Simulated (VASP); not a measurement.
# TaSi6O16 (a cell with a defect) in VASP: notebook, part 2 of 3

VASP 6.6.1. Earlier steps stand in the parts before.

## 3. Single point, PBE

INCAR reads:

```
SYSTEM = TaSi6O16
PREC     = Accurate       ! precision mode
ENCUT    = 520            ! plane-wave cutoff, eV
EDIFF    = 1E-6           ! SCF threshold, eV
ISMEAR   = -1             ! smearing method
SIGMA    = 0.01           ! smearing width, eV
LREAL    = .False.        ! projectors in reciprocal space
LASPH    = .True.         ! aspherical terms in the spheres
NELM     = 120            ! most SCF steps
ALGO     = Normal         ! electronic algorithm
ISIF     = 2              ! what is computed and relaxed
LWAVE    = .False.        ! write WAVECAR
LCHARG   = .False.        ! write CHGCAR
GGA      = PE             ! functional
NBANDS   = 82             ! bands
NELECT   = 134.0        
GGA_COMPAT= .False.
```

KPOINTS reads:

```
regular mesh
0
Gamma
  1 1 1
  0 0 0
```

POSCAR reads:

```
TaSi6O16
1.0
    0.0000000000      5.0813926900      7.0944098900
    5.0813926900      0.0000000000      7.0944098900
    5.0813926900      5.0813926900      0.0000000000
Si Ta O
6 1 16
Direct
    0.2606508546      0.2358810705      0.4796154915
    0.7181965660      0.7739513595      0.9417066366
    0.5574728054      0.2027708349      0.6396379812
    0.4342253988      0.8076529443      0.3886576679
    0.8910130323      0.3215179792      0.8991646916
    0.0026135165     -0.0078924615      0.2938067942
    0.1759712014      0.6154961774      0.0237175575
    0.0698637455      0.3046192688      0.6793438502
    0.5401524078      0.8653114933      0.1412072531
    0.4029333038      0.3570389960      0.8038667556
    1.0229053713      0.8150005577      0.2286090044
    0.4196855529      0.2740794080      0.4794553478
    0.9357981312      0.7349081268      0.9292204923
    0.2067325715      0.8681595080      0.3915490779
    0.7491448670      0.2663325457      0.9161722057
    0.0241679323      0.1625227186      0.0925229114
    0.5943979069      0.5772933442      0.4827258924
    0.3673288230     -0.0005614610      0.4762460120
    0.7778915079      0.5626810200      0.9208140492
    0.3213241165      0.7136695072      0.8843240933
    0.7936239052      0.1237917927      0.4717000704
    0.1928598108      0.3902356212      0.2571185985
    0.6182399892      0.9638198542      0.7506943609
```

Potentials or basis: VASP PAW PBE potentials, release 64 (Si, Ta_pv, O).

Started as:

```sh
$ cat potpaw_PBE.64/Si/POTCAR potpaw_PBE.64/Ta_pv/POTCAR potpaw_PBE.64/O/POTCAR > POTCAR
$ mpirun -np 1 vasp_gam > vasp.out
```

OUTCAR:

```text
SYSTEM = TaSi6O16
   PREC = Accurate
   ENCUT = 520
   EDIFF = 1E-6
   ISMEAR = -1
   LREAL = .False.
   LASPH = .True.
   NELM = 120
   ISIF = 2
   GGA = PE
   NELECT = 134.0

 ion  position               nearest neighbor table
   1  0.261  0.236  0.480-  18 1.61   8 1.62  12 1.63  22 1.63   3 3.05
   2  0.718  0.774  0.942-   9 1.60  19 1.61  23 1.61  13 1.66   3 3.09   4 3.13
   3  0.557  0.203  0.640-  10 1.62  12 1.65  23 1.67  21 1.71   1 3.05   2 3.09
   4  0.434  0.808  0.389-  17 1.55   9 1.67  14 1.68  18 1.68   2 3.13
   5  0.891  0.322  0.899-  15 1.55   8 1.68  16 1.68  19 1.68   6 3.02
   6  0.003  0.992  0.294-  14 1.64  16 1.65  21 1.67  11 1.68   5 3.02
[... 317 lines left out ...]
  in kB      -17.5722219    119.4160155     63.5185442     11.0905564     -9.0943008     -9.7009842
  external PRESSURE =      55.1207793 kB  Pullay stress =       0.0000000 kB

 VOLUME and BASIS-vectors are now :
 -----------------------------------------------------------------------------
  energy-cutoff  :      520.00
  volume of cell :      366.36
      direct lattice vectors                 reciprocal lattice vectors
     0.000000000  5.081392690  7.094409890    -0.098398221  0.098398221  0.070478025
     5.081392690  0.000000000  7.094409890     0.098398221 -0.098398221  0.070478025
     5.081392690  5.081392690  0.000000000     0.098398221  0.098398221 -0.070478025

 POSITION                                       TOTAL-FORCE (eV/Angst)
 -----------------------------------------------------------------------------------
      3.63572      3.76158      3.52260        -0.048470      0.005597      0.065654
      8.71793      8.43462     10.58591        -0.025152      0.023218      0.033409
      4.28061      6.08299      5.39348        -0.025406      0.017959      0.001732
      6.07892      4.18139      8.81039         0.041946     -0.056931      0.078290
      6.20277      9.09660      8.60219         0.023706     -0.000046      0.174445
      6.53424      1.50623      7.05696         0.051445      0.036409     -0.014621
[... 15 lines left out ...]
      3.28946      2.28652      4.13672         0.009545      0.066016     -0.099214
      8.71212      6.95609     11.22378        -0.064536     -0.008556      0.052190
 -----------------------------------------------------------------------------------
    total drift:                                0.000359      0.000275      0.000835

  FREE ENERGIE OF THE ION-ELECTRON SYSTEM (eV)
  ---------------------------------------------------
  free  energy   TOTEN  =      -175.3925979690 eV

  energy  without entropy=     -175.3925979690  energy(sigma->0) =     -175.39259797
```

OSZICAR:

```text
N       E                     dE             d eps       ncg     rms          rms(c)
DAV:   1     0.136719538834E+04    0.13672E+04   -0.79746E+04   172   0.159E+03
DAV:   2    -0.879829553613E+02   -0.14552E+04   -0.14084E+04   206   0.396E+02
DAV:   3    -0.207620063448E+03   -0.11964E+03   -0.11906E+03   184   0.124E+02
DAV:   4    -0.210188553018E+03   -0.25685E+01   -0.25547E+01   200   0.194E+01
DAV:   5    -0.210247763719E+03   -0.59211E-01   -0.59165E-01   192   0.283E+00    0.501E+01
DAV:   6    -0.175991402213E+03    0.34256E+02   -0.16211E+02   200   0.443E+01    0.204E+01
DAV:   7    -0.175677982131E+03    0.31342E+00   -0.10311E+01   192   0.121E+01    0.122E+01
DAV:   8    -0.175389062662E+03    0.28892E+00   -0.12153E+00   208   0.558E+00    0.415E+00
DAV:   9    -0.175370712248E+03    0.18350E-01   -0.24448E-01   200   0.264E+00    0.117E+00
DAV:  10    -0.175386396644E+03   -0.15684E-01   -0.78510E-02   192   0.106E+00    0.546E-01
DAV:  11    -0.175389579180E+03   -0.31825E-02   -0.97043E-03   192   0.425E-01    0.272E-01
DAV:  12    -0.175392165261E+03   -0.25861E-02   -0.33210E-03   184   0.238E-01    0.862E-02
DAV:  13    -0.175392500430E+03   -0.33517E-03   -0.45224E-04   192   0.972E-02    0.314E-02
DAV:  14    -0.175392574510E+03   -0.74080E-04   -0.12810E-04   192   0.517E-02    0.188E-02
DAV:  15    -0.175392591491E+03   -0.16981E-04   -0.20859E-05   200   0.223E-02    0.103E-02
DAV:  16    -0.175392597596E+03   -0.61056E-05   -0.95945E-06   184   0.137E-02    0.502E-03
DAV:  17    -0.175392597969E+03   -0.37279E-06   -0.12419E-06   128   0.703E-03
   1 F= -.17539260E+03 E0= -.17539260E+03  d E =-.382620E-12
```

stdout:

```text
POSCAR found type information on POSCAR SiTaO
 POSCAR found :  3 types and      23 ions
 scaLAPACK will be used
 -----------------------------------------------------------------------------
|                                                                             |
|                                                                             |
|     You have a (more or less) 'large supercell' and for larger cells it     |
|     might be more efficient to use real-space projection operators.         |
|     Therefore, try LREAL= Auto in the INCAR file.                           |
|     Mind: For very accurate calculation, you might also keep the            |
|     reciprocal projection scheme (i.e. LREAL=.FALSE.).                      |
|                                                                             |
 -----------------------------------------------------------------------------

 LDA part: xc-table for (Slater+PW92), standard interpolation
 POSCAR, INCAR and KPOINTS ok, starting setup
 FFT: planning ... GRIDC
 FFT: planning ... GRID_SOFT
 FFT: planning ... GRID
 WAVECAR not read
 entering main loop
 the old and the new charge density differ
 old charge density:   131.00000 new  134.00000
    0.501E+01
```

Run time: 46 s. Hardware: 1 thread of AMD EPYC 9R45 (Zen 5), shared host; peak memory 0.53 GiB.

Results:

| Quantity | Value |
| --- | --- |
| Free energy | -175.3926 eV |
| Largest force | 0.504 eV/Å |

Forces on the atoms (eV/Å):
```
Si  -0.048  0.006  0.066
Si  -0.025  0.023  0.033
Si  -0.025  0.018  0.002
Si   0.042 -0.057  0.078
Si   0.024  0.000  0.174
Si   0.051  0.036 -0.015
Ta   0.058 -0.038 -0.309
O    0.046 -0.004 -0.030
O    0.054 -0.107 -0.048
O    0.064  0.006  0.015
O   -0.017  0.009 -0.045
O    0.014  0.006 -0.035
O    0.010 -0.094 -0.049
O    0.008  0.024  0.006
O   -0.009 -0.068 -0.165
O   -0.030  0.000  0.034
O   -0.066  0.124 -0.031
O    0.018  0.010 -0.091
O   -0.008  0.085 -0.048
O   -0.106  0.015  0.492
O    0.000 -0.052  0.014
O    0.010  0.066 -0.099
O   -0.065 -0.009  0.052
```

Caveat: the k points lie up to 0.98 Å⁻¹ apart; the cell carries a net charge on a neutralising background, which shifts energy and pressure; the cell is charged against a uniform background, so pressure and absolute levels hang on convention; spin-orbit coupling is left out, which moves the levels of the heavy elements.

## 4. Single point, PBE

INCAR reads:

```
PREC = Accurate ; ENCUT = 520
EDIFF = 1E-6 ; ISMEAR = -1
SIGMA = 0.01 ; LREAL = F
LASPH = T ; NELM = 120
ALGO = Normal ; ISIF = 2
LWAVE = F ; LCHARG = F
GGA = PE ; NBANDS = 82
NELECT = 134.0 ; GGA_COMPAT = F
```

KPOINTS reads:

```
regular mesh
0
Gamma
  1 1 1
```

POSCAR reads:

```
TaSi6O16
1.0
    0.0000000000      5.0813926900      7.0944098900
    5.0813926900      0.0000000000      7.0944098900
    5.0813926900      5.0813926900      0.0000000000
Si Ta O
6 1 16
Direct
    0.2621461415      0.2486433472      0.4413173022
    0.7940274253      0.7188805073      0.9640037966
    0.5942829955      0.1507858801      0.6404127627
    0.4000321587      0.8297690701      0.3813551975
    0.8681340709      0.3481654006      0.8524987425
   -0.0220362966      0.0009709786      0.2802993516
    0.3207630320      0.5529985769     -0.0877847774
    0.0372789596      0.3140995255      0.6170111539
    0.6207823767      0.7446555033      0.1938812899
    0.4640505220      0.2957498115      0.8054329432
    0.9566161752      0.8235400598      0.3343102302
    0.4169288789      0.2294621629      0.5312570406
    1.0090023278      0.6834213108      0.9382655972
    0.1951845208      0.9509411085      0.2909568091
    0.6508537194      0.4038269540      0.8614476257
   -0.0366909159      0.1488786824      0.0410698335
    0.3909361679      0.6638156883      0.5875465638
    0.3774261212      0.0079567425      0.4371462318
    0.8531745720      0.5224172181      0.9065811772
    0.2957072231      0.7465133583      0.9707782451
    0.7835804894      0.1588246019      0.4599498546
    0.2659407732      0.3863050192      0.2067778586
    0.6724890506      0.9181581174      0.7853382522
```

Potentials or basis: VASP PAW PBE potentials, release 64 (Si, Ta_pv, O).

Started as:

```sh
$ cat potpaw_PBE.64/Si/POTCAR potpaw_PBE.64/Ta_pv/POTCAR potpaw_PBE.64/O/POTCAR > POTCAR
$ mpirun -np 1 vasp_gam > vasp.out
```

OUTCAR:

```text
PREC = Accurate
   ENCUT = 520
   EDIFF = 1E-6
   ISMEAR = -1
   LREAL = F
   LASPH = T
   NELM = 120
   ISIF = 2
   GGA = PE
   NELECT = 134.0

 ion  position               nearest neighbor table
   1  0.262  0.249  0.441-  12 1.61  22 1.62  18 1.63   8 1.69
   2  0.794  0.719  0.964-  19 1.62  23 1.63  13 1.63   9 1.69
   3  0.594  0.151  0.640-  10 1.59  12 1.62  23 1.64  21 1.65   6 3.08
   4  0.400  0.830  0.381-  17 1.61  14 1.62  18 1.63   9 1.70
   5  0.868  0.348  0.852-  15 1.59  16 1.62  19 1.63   8 1.71
   6  0.978  0.001  0.280-  11 1.55  16 1.67  14 1.67  21 1.74   3 3.08
   7  0.321  0.553  0.912-  20 1.76  10 2.03  22 2.09  13 2.10  17 2.12  15 2.17
   8  0.037  0.314  0.617-   1 1.69   5 1.71
   9  0.621  0.745  0.194-   2 1.69   4 1.70
  10  0.464  0.296  0.805-   3 1.59   7 2.03
  11  0.957  0.824  0.334-   6 1.55
  12  0.417  0.229  0.531-   1 1.61   3 1.62
  13  0.009  0.683  0.938-   2 1.63   7 2.10
  14  0.195  0.951  0.291-   4 1.62   6 1.67
  15  0.651  0.404  0.861-   5 1.59   7 2.17
  16  0.963  0.149  0.041-   5 1.62   6 1.67
  17  0.391  0.664  0.588-   4 1.61   7 2.12
  18  0.377  0.008  0.437-   1 1.63   4 1.63
  19  0.853  0.522  0.907-   2 1.62   5 1.63
  20  0.296  0.747  0.971-   7 1.76
  21  0.784  0.159  0.460-   3 1.65   6 1.74
  22  0.266  0.386  0.207-   1 1.62   7 2.09
  23  0.672  0.918  0.785-   2 1.63   3 1.64

  LATTYP: Found a body centered tetragonal cell.
 ALAT       =     7.1861744579
 C/A-ratio  =     1.9744608015

  Lattice vectors:

 A1 = (  -5.0813926900,   0.0000000000,   7.0944098900)
 A2 = (   5.0813926900,   0.0000000000,   7.0944098900)
 A3 = (   0.0000000000,   5.0813926900,  -7.0944098900)

Analysis of symmetry for initial positions (statically):
=====================================================================
 Subroutine PRICEL returns:
 Original cell was already a primitive cell.

 Routine SETGRP: Setting up the symmetry group for a
 body centered tetragonal supercell.

 Subroutine GETGRP returns: Found  1 space group operations
 (whereof  1 operations were pure point group operations)
 out of a pool of 16 trial point group operations.

The static configuration has the point symmetry C_1 .

Analysis of symmetry for dynamics (positions and initial velocities):
=====================================================================
 Subroutine PRICEL returns:
 Original cell was already a primitive cell.

 Routine SETGRP: Setting up the symmetry group for a
 body centered tetragonal supercell.

 Subroutine GETGRP returns: Found  1 space group operations
 (whereof  1 operations were pure point group operations)
 out of a pool of 16 trial point group operations.

The dynamic configuration has the point symmetry C_1 .

 Subroutine INISYM returns: Found  1 space group operations
 (whereof  1 operations are pure point group operations),
 and found     1 'primitive' translations

----------------------------------------------------------------------------------------

                                     Primitive cell

  volume of cell :     366.3632

  direct lattice vectors                    reciprocal lattice vectors
[... 79 lines left out ...]
 Subroutine IBZKPT returns following result:
 ===========================================

 Found      1 irreducible k-points:

 Following reciprocal coordinates:
            Coordinates               Weight
  0.000000  0.000000  0.000000      1.000000
   k-points           NKPTS =      1   k-points in BZ     NKDIM =      1   number of bands    NBANDS=     82
   number of dos      NEDOS =    301   number of ions     NIONS =     23
   total plane-waves  NPLWV = 264600
   dimension x,y,z NGX =    70 NGY =   70 NGZ =   54
   dimension x,y,z NGXF=   140 NGYF=  140 NGZF=  108
   ions per type =               6   1  16
   NGX,Y,Z   is equivalent  to a cutoff of  13.34, 13.34, 12.49 a.u.
   NGXF,Y,Z  is equivalent  to a cutoff of  26.67, 26.67, 24.98 a.u.
 SYSTEM =  unknown system
   PREC   = accura    normal or accurate (medium, high low for compatibility)
   ISTART =      0    job   : 0-new  1-cont  2-samecut
   ICHARG =      2    charge: 1-file 2-atom 10-const
   ISPIN  =      1    spin polarized calculation?
   LNONCOLLINEAR =      F non collinear calculations
   LSORBIT =      F    spin-orbit coupling
   LASPH  =      T    aspherical Exc in radial PAW
   ENCUT  =  520.0 eV  38.22 Ry    6.18 a.u.  16.23 16.23 13.36*2*pi/ulx,y,z
   NELM   =    120;   NELMIN=  2; NELMDL= -5     # of ELM steps
   EDIFF  = 0.1E-05   stopping-criterion for ELM
   LREAL  =      F    real-space projection
   EDIFFG = 0.1E-04   stopping-criterion for IOM
   NSW    =      0    number of steps for IOM
   IBRION =     -1    ionic relax: 0-MD 1-quasi-New 2-CG
   NFREE  =      0    steps in history (QN), initial steepest desc. (CG)
   ISIF   =      2    stress and relaxation
   ISYM   =      2    0-nonsym 1-usesym 2-fastsym
   POTIM  = 0.5000    time-step for ionic-motion
   TEBEG  =    0.0;   TEEND  =   0.0 temperature during run
   PSTRESS=    0.0 pullay stress
   NELECT =     134.0000    total number of electrons
   NUPDOWN=      -1.0000    fix difference up-down
   EMIN   =  10.00;   EMAX   =-10.00  energy-range for DOS
   EFERMI =   0.00;   METHOD = LEGACY
   ISMEAR =    -1;   SIGMA  =   0.01  broadening in eV -4-tet -1-fermi 0-gaus
   EFERMI_NEDOS =   21; number of points for ismear=-14 and -15
   IALGO  =     38    algorithm
   IMIX   =      4    mixing-type and parameters
     AMIX     =   0.40;   BMIX     =  1.00
     AMIX_MAG =   1.60;   BMIX_MAG =  1.00
  volume/ion in A,a.u.               =      15.93       107.49
  Fermi-wavevector in a.u.,A,eV,Ry     =   1.170772  2.212439 18.649617  1.370708
  Thomas-Fermi vector in A             =   2.307226
   LORBIT       =      0    0 simple, 1 ext, 2 COOP (PROOUT), +10 PAW based schemes
   GGA     = PE    functional components
   LHFCALC =     F    Hartree Fock is set to
   AEXX    =    0.0000 exact exchange contribution
   IVDW    =     0    specifies the selected vdW correction
   LEPSILON=     F    determine dielectric tensor
   LRPA    =     F    only Hartree local field effects (RPA)
 non-spin polarized calculation
  energy-cutoff  :      520.00
  volume of cell :      366.36
 maximum number of plane-waves:      4932
 NGX is ok and might be reduce to    70
   NGX = 33   NGY = 33   NGZ = 27

 number of electron     134.0000000 magnetization

 Free energy of the ion-electron system (eV)
  ---------------------------------------------------
  ext. energy  EPLUGINS =         0.00000000
  ---------------------------------------------------
  free energy    TOTEN  =      -176.91634500 eV

  energy without entropy =     -176.91634500  energy(sigma->0) =     -176.91634500

 E-fermi :   1.2848     XC(G=0):  -8.3029

 val. band max:        1.0074937748   @ k =   0.0000   0.0000   0.0000
 cond. band min:       3.5034587846   @ k =   0.0000   0.0000   0.0000
 fundamental gap:      2.4959650097
 Fermi energy:         1.2847825344

 k-point     1 :       0.0000    0.0000    0.0000
  band No.  band energies     occupation
      1     -34.1214      2.00000
      2     -34.0102      2.00000
      3     -33.9660      2.00000
      4     -19.8266      2.00000
      5     -19.2477      2.00000
      6     -19.1077      2.00000
[... 71 lines left out ...]
     78       8.1744      0.00000
     79       8.2801      0.00000
 [bands above 79 left out]

------------------------ aborting loop because EDIFF is reached ----------------------------------------

  FORCE on cell =-STRESS in cart. coord.  units (eV):
  Direction    XX          YY          ZZ          XY          YZ          ZX
  --------------------------------------------------------------------------------------
  -------------------------------------------------------------------------------------
  Total       13.4560554     21.0007305     -0.0822556     -0.0816343      1.0890218     21.0582543
  in kB       58.8459473     91.8402790     -0.3597199     -0.3570026      4.7625040     92.0918417
  external PRESSURE =      50.1088355 kB  Pullay stress =       0.0000000 kB

 VOLUME and BASIS-vectors are now :
 -----------------------------------------------------------------------------
  energy-cutoff  :      520.00
  volume of cell :      366.36
      direct lattice vectors                 reciprocal lattice vectors
     0.000000000  5.081392690  7.094409890    -0.098398221  0.098398221  0.070478025
     5.081392690  0.000000000  7.094409890     0.098398221 -0.098398221  0.070478025
     5.081392690  5.081392690  0.000000000     0.098398221  0.098398221 -0.070478025

 POSITION                                       TOTAL-FORCE (eV/Angst)
 -----------------------------------------------------------------------------------
      3.50596      3.57457      3.62375         0.041823      0.016700     -0.066688
      8.55140      8.93325     10.73319         0.000274     -0.034217     -0.108138
      4.02039      6.27397      5.28582        -0.050452      0.028881     -0.033742
      6.15420      3.97054      8.72471        -0.013830     -0.083993      0.068166
      6.10105      8.74321      8.62893        -0.020227     -0.070645     -0.008402
      1.42924      6.39373      6.94496         0.042470     -0.048855      0.142417
[... 15 lines left out ...]
      3.01369      2.40207      4.62730         0.043702     -0.059229     -0.012229
      8.65613      7.40779     11.28470        -0.070009      0.043911     -0.038038
 -----------------------------------------------------------------------------------
    total drift:                               -0.000329     -0.000674      0.001262

  FREE ENERGIE OF THE ION-ELECTRON SYSTEM (eV)
  ---------------------------------------------------
  free  energy   TOTEN  =      -176.9163449983 eV

  energy  without entropy=     -176.9163449983  energy(sigma->0) =     -176.91634500
```

Wall time 46 s (1 thread of AMD EPYC 9R45 (Zen 5), shared host); peak memory 0.53 GiB.

What came out:

| Property | Result |
| --- | --- |
| Free energy | -176.9163 eV |
| Largest force | 0.326 eV/Å |

Forces on the atoms (eV/Å):
```
Si   0.042  0.017 -0.067
Si   0.000 -0.034 -0.108
Si  -0.050  0.029 -0.034
Si  -0.014 -0.084  0.068
Si  -0.020 -0.071 -0.008
Si   0.042 -0.049  0.142
Ta  -0.326 -0.009 -0.001
O    0.012  0.009 -0.010
O   -0.047  0.034  0.028
O    0.081  0.050  0.004
O   -0.048  0.062 -0.160
O    0.000 -0.008  0.005
O   -0.021  0.139  0.112
O    0.007 -0.046  0.039
O   -0.014 -0.031  0.106
O    0.026  0.029 -0.105
O    0.047 -0.078 -0.099
O    0.041  0.000 -0.019
O    0.026  0.045  0.016
O    0.276  0.024  0.066
O   -0.031 -0.011  0.074
O    0.044 -0.059 -0.012
O   -0.070  0.044 -0.038
```

Caveat: the k points lie up to 0.98 Å⁻¹ apart; the cell carries a net charge on a neutralising background, which shifts energy and pressure; the cell is charged against a uniform background, so pressure and absolute levels hang on convention; spin-orbit coupling is left out, which moves the levels of the heavy elements.

(Continued in part 3 of 3.)
